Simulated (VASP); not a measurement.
# Na (Im-3m) in VASP: single point with PBE

Aim: the single point of Na with PBE.

Everything below comes from runs of VASP 6.6.1. Logs are shortened: lines on timing, memory, paths and dates and some standing lists are left out, and cuts for length are marked.

## Step 1: The cell of the first run

Symmetry: Im-3m, No. 229, cubic system. Conventional cell: a = 4.197 Å, b = 4.197 Å, c = 4.197 Å, α = 90.00°, β = 90.00°, γ = 90.00°. Na (site symmetry m-3m) has 14 Na at 3.63 to 4.20 Å within 4.8 Å.

## Step 2: Single point, PBE

INCAR reads:

```
PREC = Accurate ; ENCUT = 500
EDIFF = 1E-6 ; ISMEAR = 0
SIGMA = 0.1 ; LREAL = F
LASPH = T ; NELM = 120
ALGO = Normal ; ISIF = 2
LWAVE = F ; LCHARG = F
GGA = PE ; NBANDS = 10
GGA_COMPAT = F
```

KPOINTS reads:

```
Automatic mesh
0
Gamma
  14 14 14
```

POSCAR reads:

```
Na
1.0
   -2.0982920006      2.0982920006      2.0982920006
    2.0982920006     -2.0982920006      2.0982920006
    2.0982920006      2.0982920006     -2.0982920006
Na
1
Direct
    0.0000000000      0.0000000000      0.0000000000
```

Potentials or basis: VASP PAW PBE potentials, release 64 (Na_pv).

Command:

```bash
cat potpaw_PBE.64/Na_pv/POTCAR > POTCAR
mpirun -np 1 vasp_std > vasp.out
```

OUTCAR:

```text
PREC = Accurate
   ENCUT = 500
   EDIFF = 1E-6
   ISMEAR = 0
   LREAL = F
   LASPH = T
   NELM = 120
   ISIF = 2
   GGA = PE

 ion  position               nearest neighbor table
   1  0.000  0.000  0.000-

  LATTYP: Found a body centered cubic cell.
 ALAT       =     4.1965840012

  Lattice vectors:

 A1 = (  -2.0982920006,   2.0982920006,   2.0982920006)
 A2 = (   2.0982920006,  -2.0982920006,   2.0982920006)
 A3 = (   2.0982920006,   2.0982920006,  -2.0982920006)

Analysis of symmetry for initial positions (statically):
=====================================================================
 Subroutine PRICEL returns:
 Original cell was already a primitive cell.

 Routine SETGRP: Setting up the symmetry group for a
 body centered cubic supercell.

 Subroutine GETGRP returns: Found 48 space group operations
 (whereof 48 operations were pure point group operations)
 out of a pool of 48 trial point group operations.

The static configuration has the point symmetry O_h .

Analysis of symmetry for dynamics (positions and initial velocities):
=====================================================================
 Subroutine PRICEL returns:
 Original cell was already a primitive cell.

 Routine SETGRP: Setting up the symmetry group for a
 body centered cubic supercell.

 Subroutine GETGRP returns: Found 48 space group operations
 (whereof 48 operations were pure point group operations)
 out of a pool of 48 trial point group operations.

The dynamic configuration has the point symmetry O_h .

 Subroutine INISYM returns: Found 48 space group operations
 (whereof 48 operations are pure point group operations),
 and found     1 'primitive' translations

----------------------------------------------------------------------------------------

                                     Primitive cell

  volume of cell :      36.9537

  direct lattice vectors                    reciprocal lattice vectors
    -2.098292001  2.098292001  2.098292001     0.000000000  0.238289046  0.238289046
     2.098292001 -2.098292001  2.098292001     0.238289046  0.000000000  0.238289046
     2.098292001  2.098292001 -2.098292001     0.238289046  0.238289046  0.000000000

  length of vectors
     3.634348354  3.634348354  3.634348354     0.336991601  0.336991601  0.336991601

  position of ions in fractional coordinates (direct lattice)
     0.000000000  0.000000000  0.000000000

  ion indices of the primitive-cell ions
   primitive index   ion index
                 1           1

----------------------------------------------------------------------------------------

 KPOINTS: Automatic mesh

Automatic generation of k-mesh.
 Grid dimensions read from file:
 generate k-points for:   14   14   14

 Generating k-lattice:

  Cartesian coordinates                     Fractional coordinates (reciprocal lattice)
     0.000000000  0.017020646  0.017020646     0.071428571  0.000000000  0.000000000
     0.017020646  0.000000000  0.017020646     0.000000000  0.071428571  0.000000000
     0.017020646  0.017020646  0.000000000     0.000000000  0.000000000  0.071428571

  Length of vectors
     0.024070829  0.024070829  0.024070829

  Shift w.r.t. Gamma in fractional coordinates (k-lattice)
     0.000000000  0.000000000  0.000000000

 Subroutine IBZKPT returns following result:
 ===========================================

 Found    104 irreducible k-points:

 Following reciprocal coordinates:
            Coordinates               Weight
  0.000000  0.000000  0.000000      1.000000
  0.071429  0.000000  0.000000     12.000000
  0.142857  0.000000  0.000000     12.000000
  0.214286  0.000000  0.000000     12.000000
  0.285714  0.000000  0.000000     12.000000
  0.357143  0.000000  0.000000     12.000000
[... 16 lines left out ...]
  0.285714  0.285714  0.000000     24.000000
  0.357143  0.285714  0.000000     24.000000
 [... further k-points ...]
   k-points           NKPTS =    104   k-points in BZ     NKDIM =    104   number of bands    NBANDS=     10
   number of dos      NEDOS =    301   number of ions     NIONS =      1
   total plane-waves  NPLWV =  21952
   dimension x,y,z NGX =    28 NGY =   28 NGZ =   28
   dimension x,y,z NGXF=    56 NGYF=   56 NGZF=   56
   ions per type =               1
   NGX,Y,Z   is equivalent  to a cutoff of  12.81, 12.81, 12.81 a.u.
   NGXF,Y,Z  is equivalent  to a cutoff of  25.62, 25.62, 25.62 a.u.
 SYSTEM =  unknown system
   PREC   = accura    normal or accurate (medium, high low for compatibility)
   ISTART =      0    job   : 0-new  1-cont  2-samecut
   ICHARG =      2    charge: 1-file 2-atom 10-const
   ISPIN  =      1    spin polarized calculation?
   LNONCOLLINEAR =      F non collinear calculations
   LSORBIT =      F    spin-orbit coupling
   LASPH  =      T    aspherical Exc in radial PAW
   ENCUT  =  500.0 eV  36.75 Ry    6.06 a.u.   6.63  6.63  6.63*2*pi/ulx,y,z
   NELM   =    120;   NELMIN=  2; NELMDL= -5     # of ELM steps
   EDIFF  = 0.1E-05   stopping-criterion for ELM
   LREAL  =      F    real-space projection
   EDIFFG = 0.1E-04   stopping-criterion for IOM
   NSW    =      0    number of steps for IOM
   IBRION =     -1    ionic relax: 0-MD 1-quasi-New 2-CG
   NFREE  =      0    steps in history (QN), initial steepest desc. (CG)
   ISIF   =      2    stress and relaxation
   ISYM   =      2    0-nonsym 1-usesym 2-fastsym
   POTIM  = 0.5000    time-step for ionic-motion
   TEBEG  =    0.0;   TEEND  =   0.0 temperature during run
   PSTRESS=    0.0 pullay stress
   NELECT =       7.0000    total number of electrons
   NUPDOWN=      -1.0000    fix difference up-down
   EMIN   =  10.00;   EMAX   =-10.00  energy-range for DOS
   EFERMI =   0.00;   METHOD = LEGACY
   ISMEAR =     0;   SIGMA  =   0.10  broadening in eV -4-tet -1-fermi 0-gaus
   EFERMI_NEDOS =   21; number of points for ismear=-14 and -15
   IALGO  =     38    algorithm
   IMIX   =      4    mixing-type and parameters
     AMIX     =   0.40;   BMIX     =  1.00
     AMIX_MAG =   1.60;   BMIX_MAG =  1.00
  volume/ion in A,a.u.               =      36.95       249.38
  Fermi-wavevector in a.u.,A,eV,Ry     =   0.940203  1.776726 12.027299  0.883982
  Thomas-Fermi vector in A             =   2.067591
   LORBIT       =      0    0 simple, 1 ext, 2 COOP (PROOUT), +10 PAW based schemes
   GGA     = PE    functional components
   LHFCALC =     F    Hartree Fock is set to
   AEXX    =    0.0000 exact exchange contribution
   IVDW    =     0    specifies the selected vdW correction
   LEPSILON=     F    determine dielectric tensor
   LRPA    =     F    only Hartree local field effects (RPA)
 non-spin polarized calculation
 Gauss-broadening in eV      SIGMA  =   0.10
  energy-cutoff  :      500.00
  volume of cell :       36.95
 maximum number of plane-waves:       962
   NGX = 13   NGY = 13   NGZ = 13

 number of electron       7.0000004 magnetization

 Free energy of the ion-electron system (eV)
  ---------------------------------------------------
  ext. energy  EPLUGINS =         0.00000000
  ---------------------------------------------------
  free energy    TOTEN  =        -1.31210641 eV

  energy without entropy =       -1.30907844  energy(sigma->0) =       -1.31059243

 E-fermi :   0.3139     XC(G=0):  -6.5107

 val. band max:        0.2868148536   @ k =  -0.3571   0.4286   0.1429
 cond. band min:       0.3678191029   @ k =   0.3571   0.0714   0.0714
 fundamental gap:      0.0810042493
 Fermi energy:         0.3139189188

 k-point     1 :       0.0000    0.0000    0.0000
  band No.  band energies     occupation
      1     -24.5610      2.00000
      2     -24.5610      2.00000
      3     -24.5610      2.00000
      4      -2.9469      2.00000
      5      12.0908      0.00000
      6      12.0908      0.00000
      7      12.0908      0.00000
      8      13.0934      0.00000
      9      13.0934      0.00000
     10      13.6513      0.00000

 k-point     2 :       0.0714    0.0000    0.0000
  band No.  band energies     occupation
      1     -24.5628      2.00000
      2     -24.5616      2.00000
      3     -24.5610      2.00000
      4      -2.8567      2.00000
      5      10.8979      0.00000
      6      11.5112      0.00000
      7      11.7398      0.00000
      8      12.3647      0.00000
      9      12.5720      0.00000
     10      13.9719      0.00000

 k-point     3 :       0.1429    0.0000    0.0000
  band No.  band energies     occupation
      1     -24.5678      2.00000
      2     -24.5633      2.00000
      3     -24.5610      2.00000
      4      -2.5872      2.00000
      5       9.0237      0.00000
      6      10.6598      0.00000
      7      11.1284      0.00000
      8      11.5339      0.00000
      9      12.2748      0.00000
     10      14.0696      0.00000

 k-point     4 :       0.2143    0.0000    0.0000
  band No.  band energies     occupation
      1     -24.5751      2.00000
      2     -24.5658      2.00000
      3     -24.5610      2.00000
      4      -2.1411      2.00000
      5       7.2203      0.00000
      6       9.9149      0.00000
      7      10.5627      0.00000
      8      10.8437      0.00000
      9      11.8489      0.00000
     10      14.4085      0.00000
[... 222 lines left out ...]
 k-point    22 :       0.3571    0.2143    0.0000
  band No.  band energies     occupation
      1     -24.5918      2.00000
      2     -24.5782      2.00000
      3     -24.5647      2.00000
      4       1.2675      0.00000
      5       2.5239      0.00000
      6       4.9321      0.00000
      7       8.5215      0.00000
      8      11.7563      0.00000
      9      13.9725      0.00000
     10      14.8059      0.00000

 k-point    23 :       0.2857    0.2857    0.0000
  band No.  band energies     occupation
      1     -24.5898      2.00000
      2     -24.5802      2.00000
      3     -24.5652      2.00000
      4       1.1974      0.00000
      5       3.2597      0.00000
      6       4.0366      0.00000
      7       8.4382      0.00000
      8      12.4372      0.00000
      9      13.2261      0.00000
     10      15.1645      0.00000

 k-point    24 :       0.3571    0.2857    0.0000
  band No.  band energies     occupation
      1     -24.5884      2.00000
      2     -24.5829      2.00000
      3     -24.5654      2.00000
      4       2.0544      0.00000
      5       2.4666      0.00000
      6       3.7404      0.00000
      7       8.3566      0.00000
      8      12.6068      0.00000
      9      13.5051      0.00000
     10      14.5953      0.00000

 [... further k-points ...]

------------------------ aborting loop because EDIFF is reached ----------------------------------------

  FORCE on cell =-STRESS in cart. coord.  units (eV):
  Direction    XX          YY          ZZ          XY          YZ          ZX
  --------------------------------------------------------------------------------------
  -------------------------------------------------------------------------------------
  Total       -0.0090439     -0.0090439     -0.0090439      0.0000000      0.0000000     -0.0000000
  in kB       -0.3921090     -0.3921090     -0.3921090      0.0000000      0.0000000     -0.0000000
  external PRESSURE =      -0.3921090 kB  Pullay stress =       0.0000000 kB

 VOLUME and BASIS-vectors are now :
 -----------------------------------------------------------------------------
  energy-cutoff  :      500.00
  volume of cell :       36.95
      direct lattice vectors                 reciprocal lattice vectors
    -2.098292001  2.098292001  2.098292001     0.000000000  0.238289046  0.238289046
     2.098292001 -2.098292001  2.098292001     0.238289046  0.000000000  0.238289046
     2.098292001  2.098292001 -2.098292001     0.238289046  0.238289046  0.000000000

 POSITION                                       TOTAL-FORCE (eV/Angst)
 -----------------------------------------------------------------------------------
      0.00000      0.00000      0.00000         0.000000      0.000000     -0.000000
 -----------------------------------------------------------------------------------
    total drift:                               -0.000000     -0.000000     -0.000000

  FREE ENERGIE OF THE ION-ELECTRON SYSTEM (eV)
  ---------------------------------------------------
  free  energy   TOTEN  =        -1.3121064121 eV

  energy  without entropy=       -1.3090784388  energy(sigma->0) =       -1.31059243
```

It took 24 s on 1 thread of Intel Xeon 8481C, shared host; peak memory 0.16 GiB.

Results:

* Free energy: -1.3121 eV
* Pressure: 0.0 GPa
* Band gap on the k mesh: zero (an odd number of electrons rules out a gap without spin polarisation)

The gap in the log of VASP goes by the Fermi energy; the results here count the filled bands.